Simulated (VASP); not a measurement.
# SiO2 (SiO2 (P3_221)) (P3_221) in VASP: single point with PBE

Aim: the single point of SiO2 (SiO2 (P3_221)) with PBE.

Everything below comes from runs of VASP 6.6.1. Logs are shortened: lines on timing, memory, paths and dates and some standing lists are left out, and cuts for length are marked.

## (1) The cell of the first run

It takes space group P3_221 (No. 154, trigonal). The conventional cell has a = 5.021 Å, b = 5.021 Å, c = 5.509 Å, α = 90.00°, β = 90.00°, γ = 120.00°. Within 2.2 Å of Si (site symmetry 2) lie 4 O at 1.63 Å. Within 2.2 Å of O (site symmetry 1) lie 2 Si at 1.63 Å.

## (2) Single point, PBE

The input, INCAR:

```
SYSTEM = SiO2
PREC = Accurate
ENCUT = 600
EDIFF = 1E-6
ISMEAR = -1
SIGMA = 0.01
LREAL = .False.
LASPH = .True.
NELM = 120
ALGO = Normal
ISIF = 2
LWAVE = .False.
LCHARG = .False.
GGA = PE
NBANDS = 34
GGA_COMPAT = .False.
```

The input, KPOINTS:

```
Automatic mesh
0
Gamma
  4 4 4
  0 0 0
```

The input, POSCAR:

```
SiO2
1.0
    5.0208190287      0.0000000000      0.0000000000
   -2.5104095144      4.3481568267      0.0000000000
    0.0000000000      0.0000000000      5.5092742089
Si O
3 6
Direct
    0.0000000005      0.4764746703      0.3333333301
    0.5235253400      0.5235253398      0.0000000000
    0.4764746703      0.0000000001      0.6666666701
    0.1585800907      0.7441371904      0.5388505001
    0.5855571008      0.8414199103      0.8721838302
    0.2558628102      0.4144429000      0.2055171700
    0.4144429005      0.2558628103      0.7944828302
    0.8414199099      0.5855570997      0.1278161700
    0.7441371900      0.1585800899      0.4611495001
```

Potentials or basis: VASP PAW PBE potentials, release 64 (Si, O).

Command:

```bash
$ cat potpaw_PBE.64/Si/POTCAR potpaw_PBE.64/O/POTCAR > POTCAR
$ mpirun -np 1 vasp_std > vasp.out
```

OUTCAR:

```text
SYSTEM = SiO2
   PREC = Accurate
   ENCUT = 600
   EDIFF = 1E-6
   ISMEAR = -1
   LREAL = .False.
   LASPH = .True.
   NELM = 120
   ISIF = 2
   GGA = PE

 ion  position               nearest neighbor table
   1  0.000  0.476  0.333-   6 1.63   9 1.63   8 1.63   4 1.63   2 3.12   2 3.12   3 3.12   3 3.12

   2  0.524  0.524  0.000-   8 1.63   5 1.63   7 1.63   6 1.63   3 3.12   1 3.12   3 3.12   1 3.12

   3  0.476  0.000  0.667-   7 1.63   4 1.63   5 1.63   9 1.63   2 3.12   2 3.12   1 3.12   1 3.12

   4  0.159  0.744  0.539-   3 1.63   1 1.63
   5  0.586  0.841  0.872-   2 1.63   3 1.63
   6  0.256  0.414  0.206-   1 1.63   2 1.63
   7  0.414  0.256  0.794-   3 1.63   2 1.63
   8  0.841  0.586  0.128-   2 1.63   1 1.63
   9  0.744  0.159  0.461-   1 1.63   3 1.63

  LATTYP: Found a hexagonal cell.
 ALAT       =     5.0208190287
 C/A-ratio  =     1.0972859562

  Lattice vectors:

 A1 = (   5.0208190287,   0.0000000000,   0.0000000000)
 A2 = (  -2.5104095144,   4.3481568267,   0.0000000000)
 A3 = (   0.0000000000,   0.0000000000,   5.5092742089)

Analysis of symmetry for initial positions (statically):
=====================================================================
 Subroutine PRICEL returns:
 Original cell was already a primitive cell.

 Routine SETGRP: Setting up the symmetry group for a
 hexagonal supercell.

 Subroutine GETGRP returns: Found  6 space group operations
 (whereof  2 operations were pure point group operations)
 out of a pool of 24 trial point group operations.

The static configuration has the point symmetry C_2 .
 The point group associated with its full space group is D_3 .

Analysis of symmetry for dynamics (positions and initial velocities):
=====================================================================
 Subroutine PRICEL returns:
 Original cell was already a primitive cell.

 Routine SETGRP: Setting up the symmetry group for a
 hexagonal supercell.

 Subroutine GETGRP returns: Found  6 space group operations
 (whereof  2 operations were pure point group operations)
 out of a pool of 24 trial point group operations.

The dynamic configuration has the point symmetry C_2 .
 The point group associated with its full space group is D_3 .

 Subroutine INISYM returns: Found  6 space group operations
 (whereof  2 operations are pure point group operations),
 and found     1 'primitive' translations

----------------------------------------------------------------------------------------

                                     Primitive cell

  volume of cell :     120.2747

  direct lattice vectors                    reciprocal lattice vectors
     5.020819029  0.000000000  0.000000000     0.199170692  0.114991253  0.000000000
    -2.510409514  4.348156827  0.000000000     0.000000000  0.229982505  0.000000000
     0.000000000  0.000000000  5.509274209     0.000000000  0.000000000  0.181512113

  length of vectors
     5.020819029  5.020819029  5.509274209     0.229982505  0.229982505  0.181512113

  position of ions in fractional coordinates (direct lattice)
     0.000000001  0.476474670  0.333333330
     0.523525340  0.523525340  0.000000000
     0.476474670  0.000000000  0.666666670
     0.158580091  0.744137190  0.538850500
     0.585557101  0.841419910  0.872183830
     0.255862810  0.414442900  0.205517170
     0.414442900  0.255862810  0.794482830
     0.841419910  0.585557100  0.127816170
     0.744137190  0.158580090  0.461149500

  ion indices of the primitive-cell ions
   primitive index   ion index
                 1           1
                 2           2
                 3           3
                 4           4
                 5           5
                 6           6
                 7           7
                 8           8
                 9           9

----------------------------------------------------------------------------------------

 KPOINTS: Automatic mesh

Automatic generation of k-mesh.
 Grid dimensions read from file:
 generate k-points for:    4    4    4

 Generating k-lattice:

  Cartesian coordinates                     Fractional coordinates (reciprocal lattice)
     0.049792673  0.028747813  0.000000000     0.250000000  0.000000000  0.000000000
     0.000000000  0.057495626  0.000000000     0.000000000  0.250000000  0.000000000
     0.000000000  0.000000000  0.045378028     0.000000000  0.000000000  0.250000000

  Length of vectors
     0.057495626  0.057495626  0.045378028

  Shift w.r.t. Gamma in fractional coordinates (k-lattice)
     0.000000000  0.000000000  0.000000000

 Subroutine IBZKPT returns following result:
 ===========================================

 Found     13 irreducible k-points:

 Following reciprocal coordinates:
            Coordinates               Weight
  0.000000  0.000000  0.000000      1.000000
  0.250000  0.000000  0.000000      6.000000
  0.500000  0.000000  0.000000      3.000000
  0.250000  0.250000  0.000000      6.000000
  0.000000  0.000000  0.250000      2.000000
  0.250000  0.000000  0.250000      6.000000
  0.000000  0.250000  0.250000      6.000000
  0.500000  0.000000  0.250000      6.000000
  0.250000  0.250000  0.250000     12.000000
  0.000000  0.000000  0.500000      1.000000
  0.250000  0.000000  0.500000      6.000000
  0.500000  0.000000  0.500000      3.000000
  0.250000  0.250000  0.500000      6.000000
   k-points           NKPTS =     13   k-points in BZ     NKDIM =     13   number of bands    NBANDS=     34
   number of dos      NEDOS =    301   number of ions     NIONS =      9
   total plane-waves  NPLWV =  76800
   dimension x,y,z NGX =    40 NGY =   40 NGZ =   48
   dimension x,y,z NGXF=    80 NGYF=   80 NGZF=   96
   ions per type =               3   6
   NGX,Y,Z   is equivalent  to a cutoff of  13.24, 13.24, 14.48 a.u.
   NGXF,Y,Z  is equivalent  to a cutoff of  26.49, 26.49, 28.97 a.u.
 SYSTEM =  SiO2
   PREC   = accura    normal or accurate (medium, high low for compatibility)
   ISTART =      0    job   : 0-new  1-cont  2-samecut
   ICHARG =      2    charge: 1-file 2-atom 10-const
   ISPIN  =      1    spin polarized calculation?
   LNONCOLLINEAR =      F non collinear calculations
   LSORBIT =      F    spin-orbit coupling
   LASPH  =      T    aspherical Exc in radial PAW
   ENCUT  =  600.0 eV  44.10 Ry    6.64 a.u.  10.03 10.03 11.00*2*pi/ulx,y,z
   NELM   =    120;   NELMIN=  2; NELMDL= -5     # of ELM steps
   EDIFF  = 0.1E-05   stopping-criterion for ELM
   LREAL  =      F    real-space projection
   EDIFFG = 0.1E-04   stopping-criterion for IOM
   NSW    =      0    number of steps for IOM
   IBRION =     -1    ionic relax: 0-MD 1-quasi-New 2-CG
   NFREE  =      0    steps in history (QN), initial steepest desc. (CG)
   ISIF   =      2    stress and relaxation
   ISYM   =      2    0-nonsym 1-usesym 2-fastsym
   POTIM  = 0.5000    time-step for ionic-motion
   TEBEG  =    0.0;   TEEND  =   0.0 temperature during run
   PSTRESS=    0.0 pullay stress
   NELECT =      48.0000    total number of electrons
   NUPDOWN=      -1.0000    fix difference up-down
   EMIN   =  10.00;   EMAX   =-10.00  energy-range for DOS
   EFERMI =   0.00;   METHOD = LEGACY
   ISMEAR =    -1;   SIGMA  =   0.01  broadening in eV -4-tet -1-fermi 0-gaus
   EFERMI_NEDOS =   21; number of points for ismear=-14 and -15
   IALGO  =     38    algorithm
   IMIX   =      4    mixing-type and parameters
     AMIX     =   0.40;   BMIX     =  1.00
     AMIX_MAG =   1.60;   BMIX_MAG =  1.00
  volume/ion in A,a.u.               =      13.36        90.18
  Fermi-wavevector in a.u.,A,eV,Ry     =   1.205306  2.277697 19.766023  1.452762
  Thomas-Fermi vector in A             =   2.341006
   LORBIT       =      0    0 simple, 1 ext, 2 COOP (PROOUT), +10 PAW based schemes
   GGA     = PE    functional components
   LHFCALC =     F    Hartree Fock is set to
   AEXX    =    0.0000 exact exchange contribution
   IVDW    =     0    specifies the selected vdW correction
   LEPSILON=     F    determine dielectric tensor
   LRPA    =     F    only Hartree local field effects (RPA)
 non-spin polarized calculation
  energy-cutoff  :      600.00
  volume of cell :      120.27
 maximum number of plane-waves:      4035
   NGX = 21   NGY = 21   NGZ = 23

 number of electron      47.9999995 magnetization

 Free energy of the ion-electron system (eV)
  ---------------------------------------------------
  ext. energy  EPLUGINS =         0.00000000
  ---------------------------------------------------
  free energy    TOTEN  =       -71.16859055 eV

  energy without entropy =      -71.16859055  energy(sigma->0) =      -71.16859055

 E-fermi :   0.8330     XC(G=0):  -8.8977

 val. band max:        0.6162021617   @ k =   0.5000   0.0000   0.0000
 cond. band min:       6.3114158825   @ k =   0.0000   0.0000   0.0000
 fundamental gap:      5.6952137208
 Fermi energy:         0.8329701798

 k-point     1 :       0.0000    0.0000    0.0000
  band No.  band energies     occupation
      1     -18.6106      2.00000
      2     -17.1716      2.00000
      3     -17.1716      2.00000
      4     -16.5747      2.00000
      5     -16.5380      2.00000
      6     -16.5380      2.00000
[... 26 lines left out ...]
     33      13.2325      0.00000
     34      13.2401      0.00000

 k-point     2 :       0.2500    0.0000    0.0000
  band No.  band energies     occupation
      1     -18.4459      2.00000
      2     -17.3739      2.00000
      3     -17.1542      2.00000
      4     -16.5951      2.00000
      5     -16.5614      2.00000
      6     -16.5502      2.00000
[... 26 lines left out ...]
     33      12.7680      0.00000
     34      13.0971      0.00000

 k-point     3 :       0.5000    0.0000    0.0000
  band No.  band energies     occupation
      1     -18.1581      2.00000
      2     -17.7101      2.00000
      3     -17.1357      2.00000
      4     -16.6046      2.00000
      5     -16.5786      2.00000
      6     -16.5672      2.00000
[... 26 lines left out ...]
     33      12.2570      0.00000
     34      12.8909      0.00000

 k-point     4 :       0.2500    0.2500    0.0000
  band No.  band energies     occupation
      1     -18.1657      2.00000
      2     -17.6877      2.00000
      3     -17.1591      2.00000
      4     -16.6023      2.00000
      5     -16.5782      2.00000
      6     -16.5614      2.00000
[... 26 lines left out ...]
     33      12.6449      0.00000
     34      12.6596      0.00000

 k-point     5 :       0.0000    0.0000    0.2500
  band No.  band energies     occupation
      1     -18.4973      2.00000
      2     -17.7009      2.00000
      3     -16.7343      2.00000
      4     -16.5708      2.00000
      5     -16.5494      2.00000
      6     -16.5289      2.00000
[... 214 lines left out ...]
 k-point    11 :       0.2500    0.0000    0.5000
  band No.  band energies     occupation
      1     -18.1416      2.00000
      2     -18.0017      2.00000
      3     -16.8289      2.00000
      4     -16.5915      2.00000
      5     -16.5581      2.00000
      6     -16.5469      2.00000
[... 26 lines left out ...]
     33      12.4224      0.00000
     34      12.6002      0.00000

 k-point    12 :       0.5000    0.0000    0.5000
  band No.  band energies     occupation
      1     -18.1059      2.00000
      2     -17.6860      2.00000
      3     -17.2337      2.00000
      4     -16.6213      2.00000
      5     -16.5666      2.00000
      6     -16.5608      2.00000
[... 26 lines left out ...]
     33      11.7695      0.00000
     34      12.1989      0.00000

 k-point    13 :       0.2500    0.2500    0.5000
  band No.  band energies     occupation
      1     -18.0992      2.00000
      2     -17.7108      2.00000
      3     -17.2034      2.00000
      4     -16.6166      2.00000
      5     -16.5749      2.00000
      6     -16.5701      2.00000
[... 26 lines left out ...]
     33      11.7048      0.00000
     34      12.3560      0.00000

------------------------ aborting loop because EDIFF is reached ----------------------------------------

  FORCE on cell =-STRESS in cart. coord.  units (eV):
  Direction    XX          YY          ZZ          XY          YZ          ZX
  --------------------------------------------------------------------------------------
  -------------------------------------------------------------------------------------
  Total       -0.1670580     -0.1670580     -0.1381598      0.0000000      0.0000000      0.0000000
  in kB       -2.2253770     -2.2253770     -1.8404250      0.0000000      0.0000000      0.0000000
  external PRESSURE =      -2.0970597 kB  Pullay stress =       0.0000000 kB

 VOLUME and BASIS-vectors are now :
 -----------------------------------------------------------------------------
  energy-cutoff  :      600.00
  volume of cell :      120.27
      direct lattice vectors                 reciprocal lattice vectors
     5.020819029  0.000000000  0.000000000     0.199170692  0.114991253  0.000000000
    -2.510409514  4.348156827  0.000000000     0.000000000  0.229982505  0.000000000
     0.000000000  0.000000000  5.509274209     0.000000000  0.000000000  0.181512113

 POSITION                                       TOTAL-FORCE (eV/Angst)
 -----------------------------------------------------------------------------------
     -1.19615      2.07179      1.83642         0.006359     -0.011015     -0.000000
      1.31426      2.27637      0.00000         0.006359      0.011015     -0.000000
      2.39229      0.00000      3.67285        -0.012718      0.000000     -0.000000
     -1.07189      3.23563      2.96868         0.015692     -0.003770     -0.006608
      0.82767      3.65863      4.80510        -0.011111     -0.011705     -0.006608
      0.24422      1.80206      1.13225        -0.004581      0.015475     -0.006608
      1.43852      1.11253      4.37702         0.015692      0.003770      0.006608
      2.75463      2.54609      0.70417        -0.004581     -0.015475      0.006608
      3.33808      0.68953      2.54060        -0.011111      0.011705      0.006608
 -----------------------------------------------------------------------------------
    total drift:                                0.000052      0.000179     -0.000003

  FREE ENERGIE OF THE ION-ELECTRON SYSTEM (eV)
  ---------------------------------------------------
  free  energy   TOTEN  =       -71.1685905518 eV

  energy  without entropy=      -71.1685905518  energy(sigma->0) =      -71.16859055
```

Run time: 82 s. Hardware: 1 thread of AMD EPYC 7R43 (Zen 3), shared host; peak memory 0.23 GiB.

Results:

| Quantity | Value |
| --- | --- |
| Free energy | -71.1686 eV |
| Pressure | -0.2 GPa |
| Largest force | 0.017 eV/Å |
| Band gap on the k mesh | 5.70 eV, indirect (least direct gap 6.01 eV) |

Forces in eV/Å, atoms in the order of the input:
```
Si   0.006 -0.011  0.000
Si   0.006  0.011  0.000
Si  -0.013  0.000  0.000
O    0.016 -0.004 -0.007
O   -0.011 -0.012 -0.007
O   -0.005  0.015 -0.007
O    0.016  0.004  0.007
O   -0.005 -0.015  0.007
O   -0.011  0.012  0.007
```

A k mesh can miss the band edges. As with any semilocal functional, this PBE gap is likely too small.
